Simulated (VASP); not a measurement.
LiSi2Ag2:

```
Si Ag Li
1.0
     0.00000    4.05729    0.00000
     4.05729    0.00000    0.00000
     2.02864    2.02864   -4.85393
Si Ag Li
2 2 1
Direct
  0.38900 0.38900 0.22200
  0.61100 0.61100 0.77800
  0.75000 0.25000 0.50000
  0.25000 0.75000 0.50000
  0.00000 0.00000 0.00000
```

* Program: VASP 6.6.1
* Task: relaxation of cell and atoms
* Functional: PBE
* Potentials or basis: VASP PAW PBE potentials, release 64 (Si, Ag, Li_sv)
* Cutoff: 600 eV
* k mesh: 5 × 5 × 5
* Occupations: fermi-dirac, width 0.0651 eV
* Spin: no spin polarisation

At the start: pressure 16.4 GPa; volume 15.98 Å³/atom.

**Question.** Where does the relaxation end?

**Answer.** Over 12 steps the energy falls by 121.5 meV/atom and the volume is 18.70 Å³/atom (+17.0 %); space group I4/mmm (No. 139, to 0.1 Å) before and after.

The path:
| step | energy change (eV) | largest force (eV/Å) | pressure (GPa) | volume (Å³) |
| --- | --- | --- | --- | --- |
| 1 | 0.0000 | 0.3613 | 16.38 | 79.90 |
| 2 | -0.5137 | 0.0050 | -4.15 | 100.32 |
| 3 | -0.6072 | 0.0246 | 0.10 | 93.49 |
| 4 | -0.6071 | 0.0225 | -0.14 | 93.78 |
| 5 | -0.6072 | 0.0028 | 0.03 | 93.56 |
| 6 | -0.6072 | 0.0044 | 0.01 | 93.58 |
| 7 | -0.6073 | 0.0072 | 0.01 | 93.56 |
| 8 | -0.6074 | 0.0179 | 0.02 | 93.52 |
| 9 | -0.6074 | 0.0369 | 0.03 | 93.44 |
| 10 | -0.6074 | 0.0274 | 0.03 | 93.48 |
| 11 | -0.6074 | 0.0178 | 0.01 | 93.48 |
| 12 | -0.6074 | 0.0024 | 0.00 | 93.49 |

Final structure:
```yaml
crystal:
  lattice:
    - [0.00000, 4.25610, 0.00000]
    - [4.25610, 0.00000, 0.00000]
    - [2.12805, 2.12805, -5.16118]
  atoms:
    - { symbol: Si, position: [0.39081, 0.39081, 0.21838] }
    - { symbol: Si, position: [0.60919, 0.60919, 0.78162] }
    - { symbol: Ag, position: [0.75000, 0.25000, 0.50000] }
    - { symbol: Ag, position: [0.25000, 0.75000, 0.50000] }
    - { symbol: Li, position: [0.00000, 0.00000, 0.00000] }
```

Caveat: the cutoff is under 1.25 times the usual one of these potentials, so pressure, stress and relaxed cells hold a basis-set (Pulay) error; the volume moved by over 15 % at a fixed basis, so the end points are rough.

The PBE cell relaxation behind this (5 atoms in its input) took 2.9 min on one MPI rank of Intel Xeon 8481C. The command was `mpirun -np 1 vasp_std > vasp.out`. The host was shared, so the time is rough.
